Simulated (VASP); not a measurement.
# K3Ta4SnO12 in VASP: a series of runs, part 2 of 2

VASP 6.6.1. The steps go on from the part before.

**3. Single point, r2SCAN**

Input file POSCAR:

```
K3Ta4SnO12
1.0
    7.9708780000      0.0000000000      0.0000000000
    0.0000000000      7.9708780000      0.0000000000
    0.0000000000      0.0000000000      7.9708780000
K Sn Ta O
6 2 8 24
Direct
    0.0005040000      0.9967870000      0.0004730000
    0.0004570000      0.5008920000      0.0003970000
    0.0000380000      0.4929670000      0.4996250000
    0.5004840000      0.0008160000      0.0003590000
    0.5000300000      0.9930660000      0.4997590000
    0.5005340000      0.4968560000      0.0006300000
    0.0018950000      0.9464020000      0.4995090000
    0.5019430000      0.4464120000      0.5004090000
    0.2464300000      0.2466060000      0.2469760000
    0.2464140000      0.2448550000      0.7519430000
    0.2533720000      0.7458410000      0.2474210000
    0.2544190000      0.7451910000      0.7534750000
    0.7533510000      0.2459020000      0.2475250000
    0.7544210000      0.2450670000      0.7535900000
    0.7464910000      0.7466340000      0.2468660000
    0.7463760000      0.7448230000      0.7519480000
    0.2522120000      0.2524960000      0.9996420000
    0.2603580000      0.2608990000      0.5002430000
    0.2491990000      0.7513820000      0.9993850000
    0.2387470000      0.7641930000      0.4991330000
    0.7491810000      0.2512630000      0.9993880000
    0.7387190000      0.2641270000      0.4992590000
    0.7521780000      0.7524260000      0.9996970000
    0.7604220000      0.7608900000      0.5002230000
    0.9992660000      0.2510760000      0.2502900000
    0.9996730000      0.2519860000      0.7514950000
    0.9997290000      0.7638160000      0.2565960000
    0.9993120000      0.7653980000      0.7422830000
    0.4997140000      0.2637360000      0.2566890000
    0.4993440000      0.2654990000      0.7423340000
    0.4992780000      0.7511270000      0.2502940000
    0.4996240000      0.7519370000      0.7514470000
    0.2516130000      0.0035140000      0.2482370000
    0.2522110000      0.0026250000      0.7494320000
    0.2439490000      0.5029730000      0.2489220000
    0.2441910000      0.5033880000      0.7469480000
    0.7440170000      0.0029440000      0.2489730000
    0.7441380000      0.0033260000      0.7469590000
    0.7516290000      0.5034970000      0.2482590000
    0.7521030000      0.5025380000      0.7494210000
```

Input file INCAR.step1:

```
PREC = Accurate
ENCUT = 580
ISMEAR = -1
SIGMA = 0.05
LREAL = Auto
LASPH = True
NELM = 120
ISYM = 0
NBANDS = 183
GGA = PE
ALGO = Normal
EDIFF = 1E-5
LWAVE = True
LCHARG = False
GGA_COMPAT = False
```

Input file INCAR.step2:

```
PREC = Accurate
ENCUT = 580
EDIFF = 1E-6
ISMEAR = -1
SIGMA = 0.05
LREAL = Auto
LASPH = True
NELM = 120
ALGO = Normal
ISIF = 2
LWAVE = False
LCHARG = False
METAGGA = R2SCAN
LMIXTAU = True
ISYM = 0
NBANDS = 183
ISTART = 1
GGA_COMPAT = False
```

Input file KPOINTS:

```
Automatic mesh
0
Gamma
  1 1 1
  0.25 0.25 0.25
```

Potentials or basis: VASP PAW PBE potentials, release 64 (K_sv, Sn_d, Ta_pv, O).

The run is started by

```
> cat potpaw_PBE.64/K_sv/POTCAR potpaw_PBE.64/Sn_d/POTCAR potpaw_PBE.64/Ta_pv/POTCAR potpaw_PBE.64/O/POTCAR > POTCAR
> cp INCAR.step1 INCAR
> mpirun -np 1 vasp_std > vasp.out
> cp INCAR.step2 INCAR
> mpirun -np 1 vasp_std > vasp.out
```

OUTCAR:

```text
PREC = Accurate
   ENCUT = 580
   EDIFF = 1E-6
   ISMEAR = -1
   LREAL = Auto
   LASPH = True
   NELM = 120
   ISIF = 2
   METAGGA = R2SCAN
   ISYM = 0
   ISTART = 1

 ion  position               nearest neighbor table
   1  0.001  0.997  0.000-  27 2.76  28 2.76  23 2.78  19 2.78  33 2.81  34 2.83  25 2.84  26 2.84
                            37 2.85  21 2.85  17 2.86  38 2.87  14 3.41   9 3.42  10 3.42  13 3.42
   2  0.000  0.501  0.000-  35 2.77  39 2.80  36 2.80  26 2.81  19 2.81  40 2.81  25 2.82  23 2.82
                            17 2.82  21 2.82  11 3.43  12 3.43  15 3.43  16 3.44   9 3.44  14 3.45
   3  0.000  0.493  0.500-  22 2.77  25 2.77  36 2.77  26 2.78  18 2.78  35 2.79  40 2.81  39 2.82
                            24 2.87  20 2.88   9 3.43  13 3.43  10 3.44  14 3.44  16 3.49  11 3.49
   4  0.500  0.001  0.000-  37 2.77  33 2.80  38 2.80  32 2.81  21 2.81  34 2.81  31 2.82  17 2.82
                            23 2.82  19 2.82  14 3.43  13 3.43   9 3.44  10 3.44  15 3.44  12 3.45
   5  0.500  0.993  0.500-  20 2.77  31 2.77  38 2.77  32 2.78  24 2.78  37 2.79  34 2.81  33 2.82
                            18 2.86  22 2.88  15 3.43  11 3.43  16 3.44  12 3.44  10 3.49  13 3.49
   6  0.501  0.497  0.001-  29 2.76  30 2.76  17 2.78  21 2.79  39 2.81  40 2.83  31 2.84  32 2.84
                            35 2.85  19 2.85  23 2.86  36 2.88  12 3.41  15 3.41  16 3.42  11 3.42
   7  0.002  0.946  0.500-  20 2.38  28 2.41  27 2.42  24 2.43  34 2.85  33 2.86  11 3.26  12 3.27
                            15 3.28  16 3.28   3 3.61  10 3.68
   8  0.502  0.446  0.500-  22 2.38  30 2.41  29 2.43  18 2.43  40 2.85  13 3.26  14 3.27  10 3.28
                             9 3.28   5 3.61  16 3.67
   9  0.246  0.247  0.247-  33 1.94  25 1.97  17 1.97  29 2.02  18 2.03  35 2.04   8 3.28   1 3.42
                             3 3.43   4 3.44   2 3.44   6 3.45   5 3.50
  10  0.246  0.245  0.752-  34 1.93  26 1.97  17 1.98  18 2.01  30 2.02  36 2.06   8 3.28   1 3.42
                             4 3.44   3 3.44   2 3.45   6 3.47   5 3.49   7 3.68
  11  0.253  0.746  0.247-  35 1.94  31 1.96  19 1.98  20 2.02  27 2.03  33 2.05   7 3.26   6 3.42
                             2 3.43   5 3.43   4 3.45   1 3.46   3 3.49
  12  0.254  0.745  0.753-  36 1.93  32 1.96  19 1.96  20 2.04  28 2.04  34 2.05   7 3.27   6 3.41
                             2 3.43   5 3.44   4 3.45   1 3.46   3 3.50
  13  0.753  0.246  0.248-  37 1.94  25 1.96  21 1.98  22 2.02  29 2.03  39 2.05   8 3.26   1 3.42
                             4 3.43   3 3.43   2 3.45   6 3.45   5 3.49
  14  0.754  0.245  0.754-  38 1.93  26 1.96  21 1.96  22 2.04  30 2.04  40 2.05   8 3.27   1 3.41
                             4 3.43   3 3.44   2 3.45   6 3.46   5 3.50
  15  0.746  0.747  0.247-  39 1.94  31 1.97  23 1.97  27 2.02  24 2.03  37 2.04   7 3.28   6 3.41
                             5 3.43   2 3.43   4 3.44   1 3.45   3 3.50
  16  0.746  0.745  0.752-  40 1.93  32 1.97  23 1.98  24 2.01  28 2.02  38 2.06   7 3.28   6 3.42
                             2 3.44   5 3.44   4 3.45   1 3.47   3 3.49   8 3.67
  17  0.252  0.252  1.000-   9 1.97  10 1.98   6 2.78   4 2.82   2 2.82   1 2.86
  18  0.260  0.261  0.500-  10 2.01   9 2.03   8 2.43   3 2.78   5 2.86
  19  0.249  0.751  0.999-  12 1.96  11 1.98   1 2.78   2 2.81   4 2.82   6 2.85
  20  0.239  0.764  0.499-  11 2.02  12 2.04   7 2.38   5 2.77   3 2.88
  21  0.749  0.251  0.999-  14 1.96  13 1.98   6 2.79   4 2.81   2 2.82   1 2.85
  22  0.739  0.264  0.499-  13 2.02  14 2.04   8 2.38   3 2.77   5 2.88
  23  0.752  0.752  1.000-  15 1.97  16 1.98   1 2.78   2 2.82   4 2.82   6 2.86
  24  0.760  0.761  0.500-  16 2.01  15 2.03   7 2.43   5 2.78   3 2.87
  25  0.999  0.251  0.250-  13 1.96   9 1.97   3 2.77   2 2.82   1 2.84
  26  1.000  0.252  0.751-  14 1.96  10 1.97   3 2.78   2 2.81   1 2.84
  27  1.000  0.764  0.257-  15 2.02  11 2.03   7 2.42   1 2.76
  28  0.999  0.765  0.742-  16 2.02  12 2.04   7 2.41   1 2.76
  29  0.500  0.264  0.257-   9 2.02  13 2.03   8 2.43   6 2.76
  30  0.499  0.265  0.742-  10 2.02  14 2.04   8 2.41   6 2.76
  31  0.499  0.751  0.250-  11 1.96  15 1.97   5 2.77   4 2.82   6 2.84
  32  0.500  0.752  0.751-  12 1.96  16 1.97   5 2.78   4 2.81   6 2.84
  33  0.252  0.004  0.248-   9 1.94  11 2.05   4 2.80   1 2.81   5 2.82   7 2.86
  34  0.252  0.003  0.749-  10 1.93  12 2.05   5 2.81   4 2.81   1 2.83   7 2.85
  35  0.244  0.503  0.249-  11 1.94   9 2.04   2 2.77   3 2.79   6 2.85
  36  0.244  0.503  0.747-  12 1.93  10 2.06   3 2.77   2 2.80   6 2.88
[... 155 lines left out ...]
   ENCUT  =  580.0 eV  42.63 Ry    6.53 a.u.  15.65 15.65 15.65*2*pi/ulx,y,z
   NELM   =    120;   NELMIN=  2; NELMDL=  0     # of ELM steps
   EDIFF  = 0.1E-05   stopping-criterion for ELM
   LREAL  =      T    real-space projection
   EDIFFG = 0.1E-04   stopping-criterion for IOM
   NSW    =      0    number of steps for IOM
   IBRION =     -1    ionic relax: 0-MD 1-quasi-New 2-CG
   NFREE  =      0    steps in history (QN), initial steepest desc. (CG)
   ISIF   =      2    stress and relaxation
   ISYM   =      0    0-nonsym 1-usesym 2-fastsym
   POTIM  = 0.5000    time-step for ionic-motion
   TEBEG  =    0.0;   TEEND  =   0.0 temperature during run
   PSTRESS=    0.0 pullay stress
   NELECT =     314.0000    total number of electrons
   NUPDOWN=      -1.0000    fix difference up-down
   EMIN   =  10.00;   EMAX   =-10.00  energy-range for DOS
   EFERMI =   0.00;   METHOD = LEGACY
   ISMEAR =    -1;   SIGMA  =   0.05  broadening in eV -4-tet -1-fermi 0-gaus
   EFERMI_NEDOS =   21; number of points for ismear=-14 and -15
   IALGO  =     38    algorithm
   IMIX   =      4    mixing-type and parameters
     AMIX     =   0.40;   BMIX     =  1.00
     AMIX_MAG =   1.60;   BMIX_MAG =  1.00
  volume/ion in A,a.u.               =      12.66        85.44
  Fermi-wavevector in a.u.,A,eV,Ry     =   1.395978  2.638016 26.514413  1.948754
  Thomas-Fermi vector in A             =   2.519377
   LORBIT       =      0    0 simple, 1 ext, 2 COOP (PROOUT), +10 PAW based schemes
   METAGGA = R2SCAN    functional components
   LHFCALC =     F    Hartree Fock is set to
   AEXX    =    0.0000 exact exchange contribution
   IVDW    =     0    specifies the selected vdW correction
   LEPSILON=     F    determine dielectric tensor
   LRPA    =     F    only Hartree local field effects (RPA)
 non-spin polarized calculation
  energy-cutoff  :      580.00
  volume of cell :      506.43
 maximum number of plane-waves:     16056
 NGX is ok and might be reduce to    64

 number of electron     313.9999988 magnetization

 Free energy of the ion-electron system (eV)
  ---------------------------------------------------
  ext. energy  EPLUGINS =         0.00000000
  ---------------------------------------------------
  free energy    TOTEN  =      -726.74985787 eV

  energy without entropy =     -726.57323983  energy(sigma->0) =     -726.66154885

 E-fermi :   5.8316     XC(G=0): -11.7373

 val. band max:        5.8097191540   @ k =   0.2500  -0.2500   0.2500
 cond. band min:       5.8967694139   @ k =   0.2500  -0.2500   0.2500
 fundamental gap:      0.0870502599
 Fermi energy:         5.8315624379

 k-point     1 :       0.2500    0.2500    0.2500
  band No.  band energies     occupation
      1     -32.7518      2.00000
      2     -32.7477      2.00000
      3     -32.7342      2.00000
      4     -32.7299      2.00000
      5     -32.6996      2.00000
      6     -32.6974      2.00000
[... 677 lines left out ...]
    168       7.5386      0.00000
    169       7.5887      0.00000
 [bands above 169 left out]

------------------------ aborting loop because EDIFF is reached ----------------------------------------

  FORCE on cell =-STRESS in cart. coord.  units (eV):
  Direction    XX          YY          ZZ          XY          YZ          ZX
  --------------------------------------------------------------------------------------
  -------------------------------------------------------------------------------------
  Total       16.4873703     12.6713175     16.3340144      0.0024417      0.0250162      0.0040307
  in kB       52.1607093     40.0879518     51.6755407      0.0077248      0.0791430      0.0127518
  external PRESSURE =      47.9747339 kB  Pullay stress =       0.0000000 kB

 VOLUME and BASIS-vectors are now :
 -----------------------------------------------------------------------------
  energy-cutoff  :      580.00
  volume of cell :      506.43
      direct lattice vectors                 reciprocal lattice vectors
     7.970878000  0.000000000  0.000000000     0.125456694  0.000000000  0.000000000
     0.000000000  7.970878000  0.000000000     0.000000000  0.125456694  0.000000000
     0.000000000  0.000000000  7.970878000     0.000000000  0.000000000  0.125456694

 POSITION                                       TOTAL-FORCE (eV/Angst)
 -----------------------------------------------------------------------------------
      0.00402      7.94527      0.00377        -0.017751      0.025604     -0.021458
      0.00364      3.99255      0.00316        -0.022270      0.015441     -0.018101
      0.00030      3.92938      3.98245        -0.007512      0.030410      0.000121
      3.98930      0.00650      0.00286        -0.024463      0.019362     -0.013119
      3.98568      7.91561      3.98352        -0.005495      0.025154     -0.009070
      3.98970      3.96038      0.00502        -0.020954      0.021817     -0.020580
[... 32 lines left out ...]
      5.99114      4.01331      1.97884         0.059528     -0.085157      0.037452
      5.99492      4.00567      5.97354         0.039887      0.028910      0.008392
 -----------------------------------------------------------------------------------
    total drift:                                0.005953      0.020947     -0.002315

  FREE ENERGIE OF THE ION-ELECTRON SYSTEM (eV)
  ---------------------------------------------------
  free  energy   TOTEN  =      -726.7498578741 eV

  energy  without entropy=     -726.5732398334  energy(sigma->0) =     -726.66154885
```

Wall time 75 min (1 thread of Oxide Virtual Turin-like, shared host); peak memory 0.8 GiB.

What came out:

```
Free energy            : -726.7499 eV
Pressure               : 4.8 GPa
Largest force          : 0.225 eV/Å
Band gap on the k mesh : 0.09 eV
```

Forces in eV/Å, atoms in the order of the input:
```
K   -0.018  0.026 -0.021
K   -0.022  0.015 -0.018
K   -0.008  0.030  0.000
K   -0.024  0.019 -0.013
K   -0.005  0.025 -0.009
K   -0.021  0.022 -0.021
Sn   0.006 -0.081  0.059
Sn   0.011 -0.078  0.030
Ta  -0.149 -0.084 -0.105
Ta  -0.056  0.096  0.171
Ta   0.177  0.020 -0.128
Ta  -0.066 -0.035 -0.036
Ta   0.145  0.025 -0.130
Ta  -0.034 -0.033 -0.040
Ta  -0.186 -0.097 -0.080
Ta  -0.025  0.098  0.150
O   -0.015  0.001 -0.035
O    0.106  0.064 -0.122
O   -0.045 -0.008  0.050
O   -0.125  0.034  0.081
O   -0.044 -0.005  0.064
O   -0.123  0.034  0.073
O   -0.014  0.003 -0.052
O    0.105  0.063 -0.123
O    0.022  0.018 -0.051
O    0.004 -0.027 -0.027
O   -0.052  0.047  0.107
O    0.046 -0.002 -0.078
O   -0.053  0.045  0.104
O    0.044 -0.003 -0.083
O    0.024  0.017 -0.054
O    0.013 -0.025 -0.026
O    0.053 -0.086  0.040
O    0.043  0.021  0.008
O    0.047  0.000  0.050
O    0.047 -0.053  0.082
O    0.051  0.003  0.051
O    0.042 -0.054  0.087
O    0.060 -0.085  0.037
O    0.040  0.029  0.008
```

Caveat: the PAW data sets were made with another functional, which shifts forces and pressure a little; spin-orbit coupling is left out, which moves the levels of the heavy elements.
